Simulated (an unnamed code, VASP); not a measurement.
## RbTaTl2 in VASP and in the unnamed code

File INCAR:

```
SYSTEM = RbTaTl2
PREC     = Accurate       ! precision mode
ENCUT    = 600            ! plane-wave cutoff, eV
EDIFF    = 1E-7           ! SCF threshold, eV
ISMEAR   = 0              ! smearing method
SIGMA    = 0.1            ! smearing width, eV
LREAL    = .False.        ! projectors in reciprocal space
LASPH    = .True.         ! aspherical terms in the spheres
NELM     = 80             ! most SCF steps
ALGO     = Fast           ! electronic algorithm
ISIF     = 3              ! what is computed and relaxed
LWAVE    = .False.        ! write WAVECAR
LCHARG   = .False.        ! write CHGCAR
GGA      = PE             ! functional
IBRION   = 2              ! ionic algorithm
NSW      = 90             ! ionic steps
EDIFFG   = -0.04          ! ionic threshold
```

The input KPOINTS:

```
regular mesh
0
Gamma
  6 6 1
  0 0 0
```

The input POSCAR:

```
RbTaTl2
1.0
    3.8275015863      0.0000000000      0.0000000000
   -1.9137507931      3.3147136067      0.0000000000
    0.0000000000      0.0000000000     17.1300770296
Rb Ta Tl
2 2 4
Direct
    0.0000000000      0.0000000000      0.5000000000
    0.0000000000      0.0000000000      0.0000000000
    0.3333333333      0.6666666667      0.7500000000
    0.6666666667      0.3333333333      0.2500000000
    0.3333333333      0.6666666667      0.4140000000
    0.6666666667      0.3333333333      0.9140000000
    0.6666666667      0.3333333333      0.5860000000
    0.3333333333      0.6666666667      0.0860000000
```

Input for the unnamed code:

```yaml
crystal:
  lattice:
    - [3.8275015863, 0.0, 0.0]
    - [-1.9137507931, 3.3147136067, 0.0]
    - [0.0, 0.0, 17.1300770296]
  atoms:
    - { symbol: Rb, position: [0.0, 0.0, 0.5] }
    - { symbol: Rb, position: [0.0, 0.0, 0.0] }
    - { symbol: Ta, position: [0.3333333333, 0.6666666667, 0.75] }
    - { symbol: Ta, position: [0.6666666667, 0.3333333333, 0.25] }
    - { symbol: Tl, position: [0.3333333333, 0.6666666667, 0.414] }
    - { symbol: Tl, position: [0.6666666667, 0.3333333333, 0.914] }
    - { symbol: Tl, position: [0.6666666667, 0.3333333333, 0.586] }
    - { symbol: Tl, position: [0.3333333333, 0.6666666667, 0.086] }
basis:
  ecutwfc: 420
kpoints:
  mp_grid: { grid: [6, 6, 1] }
hamiltonian:
  xc: pbe
scf:
  occupations: { method: gaussian, width: 0.1 }
  lower_state_search: "off"
output:
  forces: true
  stress: true
  eigenvalues: true
relax:
  adjacent_minimum: "off"
  f_tol: 0.04
  max_steps: 70
  cell: { stress_tol: 0.4 }
```

Alike in both runs: task relaxation of cell and atoms; functional PBE; k mesh 6 × 6 × 1; occupations gaussian, width 0.1 eV; no spin polarisation.

```csv
,VASP,unnamed code
version,VASP 6.6.1,unnamed code
potentials or method,"VASP PAW PBE potentials, release 64 (Rb_sv, Ta_pv, Tl_d)","scalar-relativistic, plane waves, PAW"
plane-wave cutoff (eV),600,420
valence electrons in the cell,92,96
```

VASP gave:

- gap on the k mesh at the Fermi level, each at its own relaxed structure (eV): none
- relaxed volume (Å³/atom): 26.86
- relaxed length of the cell vector where the two differ most in proportion (Å): 3.330

**Question.** Estimate the unnamed code's values.

**Answer.** gap on the k mesh at the Fermi level, each at its own relaxed structure (eV): none; relaxed volume (Å³/atom): 26.79; relaxed length of the cell vector where the two differ most in proportion (Å): 3.323.

A gap of «none» marks a metal or a gap that the smearing closes. VASP's potentials hold 92 valence electrons a cell and the unnamed code's 96, so a difference there can come from the potentials and not from the codes.

The k mesh is coarse, so the values compare programs but aren't converged. Neither program's run includes spin-orbit coupling.

Cost of the runs:

|  | VASP | unnamed code |
| --- | --- | --- |
| wall time | not given | 73 s |
| run on | 1 core | 1 thread |
| processor | AMD EPYC 9R45 (Zen 5) | Arm Neoverse V2 |
| launch command | `mpirun -np 1 vasp_std > vasp.out` | `dft run input.yaml --threads 1 --pin off --max-ram 2560MiB --backend cpu --events-out ev --progress --plain --runs-dir out` |

Each time is that of a single run on a host shared with other jobs, which can slow it. The unnamed code's time covers its whole relaxation, of 16 steps. The unnamed code was a development build.
